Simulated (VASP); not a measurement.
# AcTe (Fm-3m) in VASP: notebook, part 2 of 3

VASP 6.6.1. Earlier steps stand in the parts before.

### 4 Single point, PBEsol

INCAR

```
PREC     = Accurate       # precision mode
ENCUT    = 500            # plane-wave cutoff, eV
EDIFF    = 1E-6           # SCF threshold, eV
ISMEAR   = -5             # smearing method
SIGMA    = 0.1            # smearing width, eV
LREAL    = F              # projectors in reciprocal space
LASPH    = T              # aspherical terms in the spheres
NELM     = 200            # most SCF steps
ALGO     = Normal         # electronic algorithm
ISIF     = 2              # what is computed and relaxed
LWAVE    = F              # write WAVECAR
LCHARG   = T              # write CHGCAR
GGA      = PS             # functional
LELF     = T              # ELF
LVHAR    = T            
NBANDS   = 16             # bands
GGA_COMPAT= F            
LMAXMIX  = 6              # l up to which the mixer works
```

KPOINTS

```
Automatic mesh
0
Gamma
  8 8 8
```

POSCAR

```
AcTe
1.0
    0.0000000000      3.3004992300      3.3004992300
    3.3004992300      0.0000000000      3.3004992300
    3.3004992300      3.3004992300      0.0000000000
Ac Te
1 1
Direct
    0.5000000000      0.5000000000      0.5000000000
    0.0000000000      0.0000000000      0.0000000000
```

Potentials or basis: VASP PAW PBE potentials, release 64 (Ac, Te).

Started as:

```
cat potpaw_PBE.64/Ac/POTCAR potpaw_PBE.64/Te/POTCAR > POTCAR
mpirun -np 1 vasp_std > vasp.out
```

OUTCAR:

```text
PREC = Accurate
   ENCUT = 500
   EDIFF = 1E-6
   ISMEAR = -5
   LREAL = F
   LASPH = T
   NELM = 200
   ISIF = 2
   GGA = PS

 ion  position               nearest neighbor table
   1  0.500  0.500  0.500-   2 3.30   2 3.30   2 3.30   2 3.30   2 3.30   2 3.30
   2  0.000  0.000  0.000-   1 3.30   1 3.30   1 3.30   1 3.30   1 3.30   1 3.30

  LATTYP: Found a face centered cubic cell.
 ALAT       =     6.6009984600

  Lattice vectors:

 A1 = (   0.0000000000,   3.3004992300,   3.3004992300)
 A2 = (   3.3004992300,   0.0000000000,   3.3004992300)
 A3 = (   3.3004992300,   3.3004992300,   0.0000000000)

Analysis of symmetry for initial positions (statically):
=====================================================================
 Subroutine PRICEL returns:
 Original cell was already a primitive cell.

 Routine SETGRP: Setting up the symmetry group for a
 face centered cubic supercell.

 Subroutine GETGRP returns: Found 48 space group operations
 (whereof 48 operations were pure point group operations)
 out of a pool of 48 trial point group operations.

The static configuration has the point symmetry O_h .

Analysis of symmetry for dynamics (positions and initial velocities):
=====================================================================
 Subroutine PRICEL returns:
 Original cell was already a primitive cell.

 Routine SETGRP: Setting up the symmetry group for a
 face centered cubic supercell.

 Subroutine GETGRP returns: Found 48 space group operations
 (whereof 48 operations were pure point group operations)
 out of a pool of 48 trial point group operations.

The dynamic configuration has the point symmetry O_h .

 Subroutine INISYM returns: Found 48 space group operations
 (whereof 48 operations are pure point group operations),
 and found     1 'primitive' translations

----------------------------------------------------------------------------------------

                                     Primitive cell

  volume of cell :      71.9066

  direct lattice vectors                    reciprocal lattice vectors
     0.000000000  3.300499230  3.300499230    -0.151492233  0.151492233  0.151492233
     3.300499230  0.000000000  3.300499230     0.151492233 -0.151492233  0.151492233
     3.300499230  3.300499230  0.000000000     0.151492233  0.151492233 -0.151492233

  length of vectors
     4.667610774  4.667610774  4.667610774     0.262392245  0.262392245  0.262392245

  position of ions in fractional coordinates (direct lattice)
     0.500000000  0.500000000  0.500000000
     0.000000000  0.000000000  0.000000000

  ion indices of the primitive-cell ions
   primitive index   ion index
                 1           1
                 2           2

----------------------------------------------------------------------------------------

 KPOINTS: Automatic mesh

Automatic generation of k-mesh.
 Grid dimensions read from file:
 generate k-points for:    8    8    8

 Generating k-lattice:

  Cartesian coordinates                     Fractional coordinates (reciprocal lattice)
    -0.018936529  0.018936529  0.018936529     0.125000000  0.000000000  0.000000000
     0.018936529 -0.018936529  0.018936529     0.000000000  0.125000000  0.000000000
     0.018936529  0.018936529 -0.018936529     0.000000000  0.000000000  0.125000000

  Length of vectors
     0.032799031  0.032799031  0.032799031

  Shift w.r.t. Gamma in fractional coordinates (k-lattice)
     0.000000000  0.000000000  0.000000000

 TETIRR: Found     76 inequivalent tetrahedra from     3072

 Subroutine IBZKPT returns following result:
 ===========================================

 Found     29 irreducible k-points:

 Following reciprocal coordinates:
            Coordinates               Weight
  0.000000  0.000000  0.000000      1.000000
  0.125000  0.000000  0.000000      8.000000
  0.250000  0.000000  0.000000      8.000000
  0.375000  0.000000  0.000000      8.000000
  0.500000  0.000000  0.000000      4.000000
  0.125000  0.125000  0.000000      6.000000
[... 16 lines left out ...]
  0.500000  0.250000  0.125000     48.000000
 -0.375000  0.250000  0.125000     24.000000
 [... further k-points ...]
   k-points           NKPTS =     29   k-points in BZ     NKDIM =     29   number of bands    NBANDS=     16
   number of dos      NEDOS =    301   number of ions     NIONS =      2
   total plane-waves  NPLWV =  46656
   dimension x,y,z NGX =    36 NGY =   36 NGZ =   36
   dimension x,y,z NGXF=    72 NGYF=   72 NGZF=   72
   ions per type =               1   1
   NGX,Y,Z   is equivalent  to a cutoff of  12.82, 12.82, 12.82 a.u.
   NGXF,Y,Z  is equivalent  to a cutoff of  25.64, 25.64, 25.64 a.u.
 SYSTEM =  unknown system
   PREC   = accura    normal or accurate (medium, high low for compatibility)
   ISTART =      0    job   : 0-new  1-cont  2-samecut
   ICHARG =      2    charge: 1-file 2-atom 10-const
   ISPIN  =      1    spin polarized calculation?
   LNONCOLLINEAR =      F non collinear calculations
   LSORBIT =      F    spin-orbit coupling
   LASPH  =      T    aspherical Exc in radial PAW
   ENCUT  =  500.0 eV  36.75 Ry    6.06 a.u.   8.51  8.51  8.51*2*pi/ulx,y,z
   NELM   =    200;   NELMIN=  2; NELMDL= -5     # of ELM steps
   EDIFF  = 0.1E-05   stopping-criterion for ELM
   LREAL  =      F    real-space projection
   EDIFFG = 0.1E-04   stopping-criterion for IOM
   NSW    =      0    number of steps for IOM
   IBRION =     -1    ionic relax: 0-MD 1-quasi-New 2-CG
   NFREE  =      0    steps in history (QN), initial steepest desc. (CG)
   ISIF   =      2    stress and relaxation
   ISYM   =      2    0-nonsym 1-usesym 2-fastsym
   POTIM  = 0.5000    time-step for ionic-motion
   TEBEG  =    0.0;   TEEND  =   0.0 temperature during run
   PSTRESS=    0.0 pullay stress
   NELECT =      17.0000    total number of electrons
   NUPDOWN=      -1.0000    fix difference up-down
   EMIN   =  10.00;   EMAX   =-10.00  energy-range for DOS
   EFERMI =   0.00;   METHOD = LEGACY
   ISMEAR =    -5;   SIGMA  =   0.10  broadening in eV -4-tet -1-fermi 0-gaus
   EFERMI_NEDOS =   21; number of points for ismear=-14 and -15
   IALGO  =     38    algorithm
   IMIX   =      4    mixing-type and parameters
     AMIX     =   0.40;   BMIX     =  1.00
     AMIX_MAG =   1.60;   BMIX_MAG =  1.00
  volume/ion in A,a.u.               =      35.95       242.62
  Fermi-wavevector in a.u.,A,eV,Ry     =   1.012282  1.912936 13.942091  1.024715
  Thomas-Fermi vector in A             =   2.145382
   LORBIT       =      0    0 simple, 1 ext, 2 COOP (PROOUT), +10 PAW based schemes
   GGA     = PS    functional components
   LHFCALC =     F    Hartree Fock is set to
   AEXX    =    0.0000 exact exchange contribution
   IVDW    =     0    specifies the selected vdW correction
   LEPSILON=     F    determine dielectric tensor
   LRPA    =     F    only Hartree local field effects (RPA)
 non-spin polarized calculation
 Fermi weights with tetrahedron method with Bloechl corrections
  energy-cutoff  :      500.00
  volume of cell :       71.91
 maximum number of plane-waves:      1850
 NGX is ok and might be reduce to    36
   NGX = 17   NGY = 17   NGZ = 17

 number of electron      17.0000000 magnetization

 Free energy of the ion-electron system (eV)
  ---------------------------------------------------
  ext. energy  EPLUGINS =         0.00000000
  ---------------------------------------------------
  free energy    TOTEN  =       -11.05203024 eV

  energy without entropy =      -11.05203024  energy(sigma->0) =      -11.05203024

 E-fermi :   7.5349     XC(G=0):  -9.7080

 val. band max:        7.6078849646   @ k =  -0.1250   0.1250   0.0000
 cond. band min:       7.4773163722   @ k =   0.3750   0.1250   0.0000
 fundamental gap:     -0.1305685924
 Fermi energy:         7.5349115787

 k-point     1 :       0.0000    0.0000    0.0000
  band No.  band energies     occupation
      1     -28.5373      2.00000
      2      -8.2254      2.00000
      3      -8.2254      2.00000
      4      -8.2254      2.00000
      5      -4.9842      2.00000
      6       4.9236      2.00000
[... 8 lines left out ...]
     15      10.0341      0.00000
     16      12.4612      0.00000
[... 419 lines left out ...]
 k-point    24 :      -0.3750    0.2500    0.1250
  band No.  band energies     occupation
      1     -28.5211      2.00000
      2      -8.7806      2.00000
      3      -8.3760      2.00000
      4      -8.2966      2.00000
      5      -3.9547      2.00000
      6       2.5817      2.00000
[... 8 lines left out ...]
     15      11.6892      0.00000
     16      11.8320      0.00000

 [... further k-points ...]

------------------------ aborting loop because EDIFF is reached ----------------------------------------

  FORCE on cell =-STRESS in cart. coord.  units (eV):
  Direction    XX          YY          ZZ          XY          YZ          ZX
  --------------------------------------------------------------------------------------
  -------------------------------------------------------------------------------------
  Total       -0.0017500     -0.0017500     -0.0017500      0.0000000      0.0000000     -0.0000000
  in kB       -0.0389923     -0.0389923     -0.0389923      0.0000000      0.0000000     -0.0000000
  external PRESSURE =      -0.0389923 kB  Pullay stress =       0.0000000 kB

 VOLUME and BASIS-vectors are now :
 -----------------------------------------------------------------------------
  energy-cutoff  :      500.00
  volume of cell :       71.91
      direct lattice vectors                 reciprocal lattice vectors
     0.000000000  3.300499230  3.300499230    -0.151492233  0.151492233  0.151492233
     3.300499230  0.000000000  3.300499230     0.151492233 -0.151492233  0.151492233
     3.300499230  3.300499230  0.000000000     0.151492233  0.151492233 -0.151492233

 POSITION                                       TOTAL-FORCE (eV/Angst)
 -----------------------------------------------------------------------------------
      3.30050      3.30050      3.30050         0.000000      0.000000      0.000000
      0.00000      0.00000      0.00000         0.000000     -0.000000     -0.000000
 -----------------------------------------------------------------------------------
    total drift:                                0.000000      0.000000      0.000000

  FREE ENERGIE OF THE ION-ELECTRON SYSTEM (eV)
  ---------------------------------------------------
  free  energy   TOTEN  =       -11.0520302396 eV

  energy  without entropy=      -11.0520302396  energy(sigma->0) =      -11.05203024
```

Run time: 16 s. Hardware: 1 thread of Intel Xeon 6975P-C (Granite Rapids), shared host; peak memory 0.23 GiB.

Results:

```
Free energy            : -11.0520 eV
Pressure               : 0.0 GPa
Band gap on the k mesh : zero (an odd number of electrons rules out a gap without spin polarisation)
```

Levels at points of the mesh, in eV from the Fermi level:
```tsv
k point	band 5	band 6	band 7	band 8	band 9	band 10	band 11	band 12	band 13	band 14
(0.00, 0.00, 0.00)	-12.52	-2.61	-2.61	-2.61	0.00	0.00	0.00	0.45	0.85	0.85
(0.50, 0.00, 0.00)	-11.18	-5.56	-4.07	-4.07	1.30	2.43	2.56	2.56	2.99	2.99
(0.50, 0.50, 0.00)	-12.16	-3.51	-2.85	-2.85	-1.72	1.85	2.04	3.53	3.78	3.78
```

Caveat: the PAW data sets were made with another functional, which shifts forces and pressure a little; spin-orbit coupling is left out, which moves the levels of the heavy elements; an odd number of electrons without spin polarisation forces a metal; a magnetic or distorted state may lie lower; tetrahedron occupations give inexact forces and stress in metals.

### 5 Single point, PBEsol (36.67 Å³/atom)

This run uses another cell than the first one, of 36.67 Å³/atom.

INCAR

```
ALGO     = Normal         # electronic algorithm
EDIFF    = 1E-6           # SCF threshold, eV
ENCUT    = 500            # plane-wave cutoff, eV
GGA      = PS             # functional
GGA_COMPAT= F            
ISIF     = 2              # what is computed and relaxed
ISMEAR   = 0              # smearing method
LASPH    = T              # aspherical terms in the spheres
LCHARG   = F              # write CHGCAR
LMAXMIX  = 6              # l up to which the mixer works
LREAL    = F              # projectors in reciprocal space
LWAVE    = F              # write WAVECAR
NBANDS   = 16             # bands
NELM     = 200            # most SCF steps
PREC     = Accurate       # precision mode
SIGMA    = 0.05           # smearing width, eV
```

KPOINTS

```
k-points
0
Gamma
  8 8 8
```

POSCAR

```
AcTe
1.0
    0.0000000000      3.3223574778      3.3223574778
    3.3223574778      0.0000000000      3.3223574778
    3.3223574778      3.3223574778      0.0000000000
Ac Te
1 1
Direct
    0.5000000000      0.5000000000      0.5000000000
    0.0000000000      0.0000000000      0.0000000000
```

Potentials or basis: VASP PAW PBE potentials, release 64 (Ac, Te).

Started as:

```
cat potpaw_PBE.64/Ac/POTCAR potpaw_PBE.64/Te/POTCAR > POTCAR
mpirun -np 1 vasp_std > vasp.out
```

OUTCAR:

```text
EDIFF = 1E-6
   ENCUT = 500
   GGA = PS
   ISIF = 2
   ISMEAR = 0
   LASPH = T
   LREAL = F
   NELM = 200
   PREC = Accurate

 ion  position               nearest neighbor table
   1  0.500  0.500  0.500-   2 3.32   2 3.32   2 3.32   2 3.32   2 3.32   2 3.32
   2  0.000  0.000  0.000-   1 3.32   1 3.32   1 3.32   1 3.32   1 3.32   1 3.32

  LATTYP: Found a face centered cubic cell.
 ALAT       =     6.6447149556

  Lattice vectors:

[... 643 lines left out ...]

------------------------ aborting loop because EDIFF is reached ----------------------------------------

  FORCE on cell =-STRESS in cart. coord.  units (eV):
  Direction    XX          YY          ZZ          XY          YZ          ZX
  --------------------------------------------------------------------------------------
  -------------------------------------------------------------------------------------
  Total       -0.5018535     -0.5018535     -0.5018535     -0.0000000     -0.0000000      0.0000000
  in kB      -10.9627234    -10.9627234    -10.9627234     -0.0000000     -0.0000000      0.0000000
  external PRESSURE =     -10.9627234 kB  Pullay stress =       0.0000000 kB

 VOLUME and BASIS-vectors are now :
 -----------------------------------------------------------------------------
  energy-cutoff  :      500.00
  volume of cell :       73.34
      direct lattice vectors                 reciprocal lattice vectors
     0.000000000  3.322357478  3.322357478    -0.150495545  0.150495545  0.150495545
     3.322357478  0.000000000  3.322357478     0.150495545 -0.150495545  0.150495545
     3.322357478  3.322357478  0.000000000     0.150495545  0.150495545 -0.150495545

 POSITION                                       TOTAL-FORCE (eV/Angst)
 -----------------------------------------------------------------------------------
      3.32236      3.32236      3.32236        -0.000000     -0.000000     -0.000000
      0.00000      0.00000      0.00000         0.000000      0.000000      0.000000
 -----------------------------------------------------------------------------------
    total drift:                                0.000000      0.000000      0.000000

  FREE ENERGIE OF THE ION-ELECTRON SYSTEM (eV)
  ---------------------------------------------------
  free  energy   TOTEN  =       -11.0379188916 eV

  energy  without entropy=      -11.0362677801  energy(sigma->0) =      -11.03709334
```

Wall time 15 s (1 thread of Intel Xeon 6975P-C (Granite Rapids), shared host); peak memory 0.22 GiB.

What came out:

| Item | Value |
| --- | --- |
| Free energy | -11.0379 eV |
| Pressure | -1.1 GPa |
| Band gap on the k mesh | zero (an odd number of electrons rules out a gap without spin polarisation) |

Caveat: the PAW data sets were made with another functional, which shifts forces and pressure a little; spin-orbit coupling is left out, which moves the levels of the heavy elements; an odd number of electrons without spin polarisation forces a metal; a magnetic or distorted state may lie lower.

[end of part 2 of 3]

The gap in the log of VASP goes by the Fermi energy; the results here count the filled bands.